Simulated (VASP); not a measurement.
# SnTe (Fm-3m) in VASP: further runs, part 2 of 2

VASP 6.6.1.

### 3 Single point, PBEsol

This run uses another cell than the first one, of 33.16 Å³/atom.

File INCAR:

```
PREC = Accurate ; ENCUT = 500
EDIFF = 1E-6 ; ISMEAR = -1
SIGMA = 0.05 ; LREAL = F
LASPH = T ; NELM = 120
ALGO = Normal ; ISIF = 2
LWAVE = F ; LCHARG = F
GGA = PS ; NBANDS = 17
GGA_COMPAT = F
```

File KPOINTS:

```
regular mesh
0
Gamma
  11 11 11
```

File POSCAR:

```
SnTe
1.0
    0.0000000000      3.2126470615      3.2126470615
    3.2126470615      0.0000000000      3.2126470615
    3.2126470615      3.2126470615      0.0000000000
Te Sn
1 1
Direct
    0.5000000000      0.5000000000      0.5000000000
    0.0000000000      0.0000000000      0.0000000000
```

Potentials or basis: VASP PAW PBE potentials, release 64 (Te, Sn_d).

Run with:

```
$ cat potpaw_PBE.64/Te/POTCAR potpaw_PBE.64/Sn_d/POTCAR > POTCAR
$ mpirun -np 1 vasp_std > vasp.out
```

OUTCAR:

```text
PREC = Accurate
   ENCUT = 500
   EDIFF = 1E-6
   ISMEAR = -1
   LREAL = F
   LASPH = T
   NELM = 120
   ISIF = 2
   GGA = PS

 ion  position               nearest neighbor table
   1  0.500  0.500  0.500-   2 3.21   2 3.21   2 3.21   2 3.21   2 3.21   2 3.21
   2  0.000  0.000  0.000-   1 3.21   1 3.21   1 3.21   1 3.21   1 3.21   1 3.21

  LATTYP: Found a face centered cubic cell.
 ALAT       =     6.4252941230

  Lattice vectors:

 A1 = (   0.0000000000,   3.2126470615,   3.2126470615)
 A2 = (   3.2126470615,   0.0000000000,   3.2126470615)
 A3 = (   3.2126470615,   3.2126470615,   0.0000000000)

Analysis of symmetry for initial positions (statically):
=====================================================================
 Subroutine PRICEL returns:
 Original cell was already a primitive cell.

 Routine SETGRP: Setting up the symmetry group for a
 face centered cubic supercell.

 Subroutine GETGRP returns: Found 48 space group operations
 (whereof 48 operations were pure point group operations)
 out of a pool of 48 trial point group operations.

The static configuration has the point symmetry O_h .

Analysis of symmetry for dynamics (positions and initial velocities):
=====================================================================
 Subroutine PRICEL returns:
 Original cell was already a primitive cell.

 Routine SETGRP: Setting up the symmetry group for a
 face centered cubic supercell.

 Subroutine GETGRP returns: Found 48 space group operations
 (whereof 48 operations were pure point group operations)
 out of a pool of 48 trial point group operations.

The dynamic configuration has the point symmetry O_h .

 Subroutine INISYM returns: Found 48 space group operations
 (whereof 48 operations are pure point group operations),
 and found     1 'primitive' translations

----------------------------------------------------------------------------------------

                                     Primitive cell

  volume of cell :      66.3161

  direct lattice vectors                    reciprocal lattice vectors
     0.000000000  3.212647061  3.212647061    -0.155634899  0.155634899  0.155634899
     3.212647061  0.000000000  3.212647061     0.155634899 -0.155634899  0.155634899
     3.212647061  3.212647061  0.000000000     0.155634899  0.155634899 -0.155634899

  length of vectors
     4.543369045  4.543369045  4.543369045     0.269567552  0.269567552  0.269567552

  position of ions in fractional coordinates (direct lattice)
     0.500000000  0.500000000  0.500000000
     0.000000000  0.000000000  0.000000000

  ion indices of the primitive-cell ions
   primitive index   ion index
                 1           1
                 2           2

----------------------------------------------------------------------------------------

 KPOINTS: regular mesh

Automatic generation of k-mesh.
 Grid dimensions read from file:
 generate k-points for:   11   11   11

 Generating k-lattice:

  Cartesian coordinates                     Fractional coordinates (reciprocal lattice)
    -0.014148627  0.014148627  0.014148627     0.090909091  0.000000000  0.000000000
     0.014148627 -0.014148627  0.014148627     0.000000000  0.090909091  0.000000000
     0.014148627  0.014148627 -0.014148627     0.000000000  0.000000000  0.090909091

  Length of vectors
     0.024506141  0.024506141  0.024506141

  Shift w.r.t. Gamma in fractional coordinates (k-lattice)
     0.000000000  0.000000000  0.000000000

 Subroutine IBZKPT returns following result:
 ===========================================

 Found     56 irreducible k-points:

 Following reciprocal coordinates:
            Coordinates               Weight
  0.000000  0.000000  0.000000      1.000000
  0.090909  0.000000  0.000000      8.000000
  0.181818  0.000000  0.000000      8.000000
  0.272727  0.000000  0.000000      8.000000
  0.363636  0.000000  0.000000      8.000000
  0.454545  0.000000  0.000000      8.000000
[... 16 lines left out ...]
 -0.272727  0.181818  0.000000     24.000000
 -0.181818  0.181818  0.000000     12.000000
 [... further k-points ...]
   k-points           NKPTS =     56   k-points in BZ     NKDIM =     56   number of bands    NBANDS=     17
   number of dos      NEDOS =    301   number of ions     NIONS =      2
   total plane-waves  NPLWV =  46656
   dimension x,y,z NGX =    36 NGY =   36 NGZ =   36
   dimension x,y,z NGXF=    72 NGYF=   72 NGZF=   72
   ions per type =               1   1
   NGX,Y,Z   is equivalent  to a cutoff of  13.17, 13.17, 13.17 a.u.
   NGXF,Y,Z  is equivalent  to a cutoff of  26.35, 26.35, 26.35 a.u.
 SYSTEM =  unknown system
   PREC   = accura    normal or accurate (medium, high low for compatibility)
   ISTART =      0    job   : 0-new  1-cont  2-samecut
   ICHARG =      2    charge: 1-file 2-atom 10-const
   ISPIN  =      1    spin polarized calculation?
   LNONCOLLINEAR =      F non collinear calculations
   LSORBIT =      F    spin-orbit coupling
   LASPH  =      T    aspherical Exc in radial PAW
   ENCUT  =  500.0 eV  36.75 Ry    6.06 a.u.   8.28  8.28  8.28*2*pi/ulx,y,z
   NELM   =    120;   NELMIN=  2; NELMDL= -5     # of ELM steps
   EDIFF  = 0.1E-05   stopping-criterion for ELM
   LREAL  =      F    real-space projection
   EDIFFG = 0.1E-04   stopping-criterion for IOM
   NSW    =      0    number of steps for IOM
   IBRION =     -1    ionic relax: 0-MD 1-quasi-New 2-CG
   NFREE  =      0    steps in history (QN), initial steepest desc. (CG)
   ISIF   =      2    stress and relaxation
   ISYM   =      2    0-nonsym 1-usesym 2-fastsym
   POTIM  = 0.5000    time-step for ionic-motion
   TEBEG  =    0.0;   TEEND  =   0.0 temperature during run
   PSTRESS=    0.0 pullay stress
   NELECT =      20.0000    total number of electrons
   NUPDOWN=      -1.0000    fix difference up-down
   EMIN   =  10.00;   EMAX   =-10.00  energy-range for DOS
   EFERMI =   0.00;   METHOD = LEGACY
   ISMEAR =    -1;   SIGMA  =   0.05  broadening in eV -4-tet -1-fermi 0-gaus
   EFERMI_NEDOS =   21; number of points for ismear=-14 and -15
   IALGO  =     38    algorithm
   IMIX   =      4    mixing-type and parameters
     AMIX     =   0.40;   BMIX     =  1.00
     AMIX_MAG =   1.60;   BMIX_MAG =  1.00
  volume/ion in A,a.u.               =      33.16       223.76
  Fermi-wavevector in a.u.,A,eV,Ry     =   1.097855  2.074646 16.398918  1.205287
  Thomas-Fermi vector in A             =   2.234223
   LORBIT       =      0    0 simple, 1 ext, 2 COOP (PROOUT), +10 PAW based schemes
   GGA     = PS    functional components
   LHFCALC =     F    Hartree Fock is set to
   AEXX    =    0.0000 exact exchange contribution
   IVDW    =     0    specifies the selected vdW correction
   LEPSILON=     F    determine dielectric tensor
   LRPA    =     F    only Hartree local field effects (RPA)
 non-spin polarized calculation
  energy-cutoff  :      500.00
  volume of cell :       66.32
 maximum number of plane-waves:      1709
 NGX is ok and might be reduce to    36

 number of electron      20.0000006 magnetization

 Free energy of the ion-electron system (eV)
  ---------------------------------------------------
  ext. energy  EPLUGINS =         0.00000000
  ---------------------------------------------------
  free energy    TOTEN  =        -8.30440003 eV

  energy without entropy =       -8.30425957  energy(sigma->0) =       -8.30432980

 E-fermi :   6.0734     XC(G=0):  -9.3965

 val. band max:        5.8739241859   @ k =   0.4545   0.0000   0.0000
 cond. band min:       6.2885352544   @ k =   0.4545   0.0000   0.0000
 fundamental gap:      0.4146110686
 Fermi energy:         6.0734274951

 k-point     1 :       0.0000    0.0000    0.0000
  band No.  band energies     occupation
      1     -15.6689      2.00000
      2     -15.6689      2.00000
      3     -15.6652      2.00000
      4     -15.6652      2.00000
      5     -15.6652      2.00000
      6      -6.3064      2.00000
[... 9 lines left out ...]
     16      10.9115      0.00000
     17      12.9191      0.00000
[... 441 lines left out ...]
 k-point    24 :      -0.1818    0.1818    0.0000
  band No.  band energies     occupation
      1     -15.6715      2.00000
      2     -15.6708      2.00000
      3     -15.6642      2.00000
      4     -15.6627      2.00000
      5     -15.6613      2.00000
      6      -5.6812      2.00000
[... 9 lines left out ...]
     16      13.8136      0.00000
     17      13.9804      0.00000

 [... further k-points ...]

------------------------ aborting loop because EDIFF is reached ----------------------------------------

  FORCE on cell =-STRESS in cart. coord.  units (eV):
  Direction    XX          YY          ZZ          XY          YZ          ZX
  --------------------------------------------------------------------------------------
  -------------------------------------------------------------------------------------
  Total       -1.0981533     -1.0981533     -1.0981533      0.0000000      0.0000000      0.0000000
  in kB      -26.5310540    -26.5310540    -26.5310540      0.0000000      0.0000000      0.0000000
  external PRESSURE =     -26.5310540 kB  Pullay stress =       0.0000000 kB

 VOLUME and BASIS-vectors are now :
 -----------------------------------------------------------------------------
  energy-cutoff  :      500.00
  volume of cell :       66.32
      direct lattice vectors                 reciprocal lattice vectors
     0.000000000  3.212647061  3.212647061    -0.155634899  0.155634899  0.155634899
     3.212647061  0.000000000  3.212647061     0.155634899 -0.155634899  0.155634899
     3.212647061  3.212647061  0.000000000     0.155634899  0.155634899 -0.155634899

 POSITION                                       TOTAL-FORCE (eV/Angst)
 -----------------------------------------------------------------------------------
      3.21265      3.21265      3.21265         0.000000      0.000000      0.000000
      0.00000      0.00000      0.00000        -0.000000     -0.000000     -0.000000
 -----------------------------------------------------------------------------------
    total drift:                               -0.000000      0.000000      0.000000

  FREE ENERGIE OF THE ION-ELECTRON SYSTEM (eV)
  ---------------------------------------------------
  free  energy   TOTEN  =        -8.3044000271 eV

  energy  without entropy=       -8.3042595664  energy(sigma->0) =       -8.30432980
```

OSZICAR:

```text
N       E                     dE             d eps       ncg     rms          rms(c)
DAV:   1     0.121982345107E+03    0.12198E+03   -0.92010E+03  1913   0.129E+03
DAV:   2     0.290706703773E+01   -0.11908E+03   -0.11619E+03  2035   0.321E+02
DAV:   3    -0.804550371073E+01   -0.10953E+02   -0.10856E+02  2345   0.871E+01
DAV:   4    -0.836616961886E+01   -0.32067E+00   -0.32043E+00  2279   0.156E+01
DAV:   5    -0.837861634495E+01   -0.12447E-01   -0.12446E-01  2682   0.300E+00    0.401E+00
DAV:   6    -0.830668708993E+01    0.71929E-01   -0.16390E-01  2571   0.289E+00    0.253E+00
DAV:   7    -0.830459450370E+01    0.20926E-02   -0.51562E-02  2286   0.121E+00    0.824E-01
DAV:   8    -0.830438850258E+01    0.20600E-03   -0.66866E-03  2444   0.661E-01    0.145E-01
DAV:   9    -0.830441593675E+01   -0.27434E-04   -0.78735E-04  2701   0.227E-01    0.326E-02
DAV:  10    -0.830439951493E+01    0.16422E-04   -0.83510E-05  2519   0.758E-02    0.249E-02
DAV:  11    -0.830440011885E+01   -0.60392E-06   -0.34928E-05  2572   0.444E-02    0.258E-02
DAV:  12    -0.830440002713E+01    0.91721E-07   -0.23798E-06  1971   0.965E-03
   1 F= -.83044000E+01 E0= -.83043298E+01  d E =-.140461E-03
```

stdout:

```text
POSCAR found type information on POSCAR TeSn
 POSCAR found :  2 types and       2 ions
 scaLAPACK will be used
 -----------------------------------------------------------------------------
|                                                                             |
|                                                                             |
|     You enforced a specific xc type in the INCAR file but a different       |
|     I HOPE YOU KNOW WHAT YOU ARE DOING!                                     |
|                                                                             |
 -----------------------------------------------------------------------------

 LDA part: xc-table for (Slater+PW92), standard interpolation
 POSCAR, INCAR and KPOINTS ok, starting setup
 FFT: planning ... GRIDC
 FFT: planning ... GRID_SOFT
 FFT: planning ... GRID
 WAVECAR not read
 entering main loop
```

It took 66 s on 1 thread of Intel Xeon 8481C, shared host; peak memory 0.24 GiB.

Results:

```
Free energy : -8.3044 eV
Pressure    : -2.7 GPa
```

Caveat: this odd mesh misses L, so gap, dielectric constants and Born charges aren't listed; the PAW data sets were made with another functional, which shifts forces and pressure a little; spin-orbit coupling is left out, which moves the levels of the heavy elements.
